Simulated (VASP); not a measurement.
Input of a VASP 6.6.1 run:

The input INCAR:

```
PREC = Accurate
ENCUT = 500
EDIFF = 1E-6
ISMEAR = 0
SIGMA = 0.1
LREAL = F
LASPH = T
NELM = 120
ALGO = Normal
ISIF = 2
LWAVE = F
LCHARG = F
GGA = PE
NBANDS = 26
GGA_COMPAT = F
```

File KPOINTS:

```
Automatic mesh
0
Gamma
  6 6 4
```

File POSCAR:

```
Tl2Zn
1.0
    3.5815695575      0.0000000000      0.0000000000
   -1.7907847788      3.1017302222      0.0000000000
    0.0000000000      0.0000000000      7.4277999592
Zn Tl
1 2
Direct
    0.0000000000      0.0000000000      0.5000000000
    0.6666666667      0.3333333333      0.2105207872
    0.6666666667      0.3333333333      0.7894792128
```

Potentials or basis: VASP PAW PBE potentials, release 64 (Zn, Tl_d).

Run with:

```sh
$ cat potpaw_PBE.64/Zn/POTCAR potpaw_PBE.64/Tl_d/POTCAR > POTCAR
$ mpirun -np 1 vasp_std > vasp.out
```

(1) Estimate the largest force.

(2) What does it give for the pressure?

(3) Predict the band gap on the k mesh.

## Answers

(1) 0.096 eV/Å.

(2) 0.5 GPa.

(3) zero (bands 19 and 20 overlap by 4.10 eV).

Caveat: spin-orbit coupling is left out, which moves the levels of the heavy elements.

Cost: the PBE single point behind this (3 atoms in its input) needed 28 s of wall time on one MPI rank of Intel Xeon Platinum 8375C (Ice Lake). The host was shared, so the time is rough.
